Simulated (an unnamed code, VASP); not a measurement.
**Two plane-wave programs on B3N4**

The input INCAR:

```
  PREC = Accurate
  ENCUT = 520
  EDIFF = 1E-6
  ISMEAR = 0
  SIGMA = 0.05
  LREAL = F
  LASPH = T
  NELM = 100
  ALGO = Normal
  ISIF = 2
  LWAVE = F
  LCHARG = T
  LDIPOL = T
  IDIPOL = 3
  DIPOL = 0.5 0.5 0.312
  GGA = PE
  IVDW = 12
  LELF = T
  LVHAR = T
  LVACPOTAV = T
  NBANDS = 42
```

KPOINTS

```
Automatic mesh
0
Gamma
  6 8 1
```

POSCAR

```
B3N4
1.0
    5.0107822389      0.0000000000      0.0000000000
   -1.2526955597      3.3759068817      0.0000000000
    0.0000000000      0.0000000000     23.4409409452
N B
8 6
Direct
    0.0225224603      0.0900898411      0.1706416141
    0.5225224603      0.0900898411      0.1706416141
    0.3069455752      0.2277823008      0.2610541488
    0.8069455752      0.2277823008      0.2610541488
    0.0866484587      0.3466275527      0.3533460338
    0.5866484587      0.3466275527      0.3533460338
    0.7187108248      1.1248772852      0.5051393190
    0.7187108248      1.1248772852      0.5520657629
    0.2842051402      0.1368205610      0.2007528062
    0.7842051402      0.1368205610      0.2007528062
    0.0673540684      0.2694189847      0.2895469474
    0.5673540684      0.2694189847      0.2895469474
    0.3437108248      0.3748772852      0.3814241487
    0.8437108248      0.3748772852      0.3814241487
```

Input for the unnamed code:

```yaml
crystal:
  lattice:
    - [5.0107822389, 0.0, 0.0]
    - [-1.2526955597, 3.3759068817, 0.0]
    - [0.0, 0.0, 23.4409409452]
  atoms:
    - { symbol: "N", position: [0.0225224603, 0.0900898411, 0.1706416141] }
    - { symbol: "N", position: [0.5225224603, 0.0900898411, 0.1706416141] }
    - { symbol: B, position: [0.2842051402, 0.136820561, 0.2007528062] }
    - { symbol: B, position: [0.7842051402, 0.136820561, 0.2007528062] }
    - { symbol: "N", position: [0.3069455752, 0.2277823008, 0.2610541488] }
    - { symbol: "N", position: [0.8069455752, 0.2277823008, 0.2610541488] }
    - { symbol: B, position: [0.0673540684, 0.2694189847, 0.2895469474] }
    - { symbol: B, position: [0.5673540684, 0.2694189847, 0.2895469474] }
    - { symbol: "N", position: [0.0866484587, 0.3466275527, 0.3533460338] }
    - { symbol: "N", position: [0.5866484587, 0.3466275527, 0.3533460338] }
    - { symbol: B, position: [0.3437108248, 0.3748772852, 0.3814241487] }
    - { symbol: B, position: [0.8437108248, 0.3748772852, 0.3814241487] }
    - { symbol: "N", position: [0.7187108248, 1.1248772852, 0.505139319] }
    - { symbol: "N", position: [0.7187108248, 1.1248772852, 0.5520657629] }
basis:
  ecutwfc: 420
kpoints:
  mp_grid: { grid: [6, 8, 1] }
hamiltonian:
  xc: pbe
  pseudopotentials: { kind: paw, paw: { folder: soft_1 } }
  dispersion: d3bj
scf:
  occupations: { method: gaussian, width: 0.05 }
output:
  forces: true
  eigenvalues: true
  write_density: true
  write_potential: true
  elf: true
  volumetric_format: npy
efield:
  axis: 3
  dipole_correction: true
  ramp_width: 0.04
```

Alike in both runs: task single point; functional PBE; dispersion D3(BJ); k mesh 6 × 8 × 1; occupations gaussian, width 0.05 eV; no spin polarisation.

|  | VASP | unnamed code |
| --- | --- | --- |
| version | VASP 6.6.1 | unnamed code |
| potentials or method | VASP PAW PBE potentials, release 64 (N, B) | scalar-relativistic, plane waves, PAW |
| plane-wave cutoff (eV) | 520 | 420 |
| valence electrons in the cell | 58 | 58 |

|  | VASP | unnamed code | unnamed code less VASP |
| --- | --- | --- | --- |
| gap on the k mesh at the Fermi level (eV) | none | none | - |
| rms of the force components (eV/Å) | 1.192 | 1.091 | -0.1016 |
| work function, face that differs most (eV) | 4.86 | 4.86 | -0.001 |

A gap of «none» marks a metal or a gap that the smearing closes. The unnamed code's warnings: vacuum below fermi, xc potential rough in thin density.

Noted on VASP's run: the standard files for N, O and F lose accuracy on very short bonds.

Cost of the runs:

- unnamed code: 197 s of wall time on 1 thread of an Arm Neoverse N1, started by `dft run input.yaml --threads 1 --pin off --max-ram 3072MiB --backend cpu --events-out ev --progress --plain --runs-dir out`.

Each time is that of a single run on a shared host, so it is rough. A run may also have computed things that aren't shown. The unnamed code was a development build. These times show the scale of the cost.
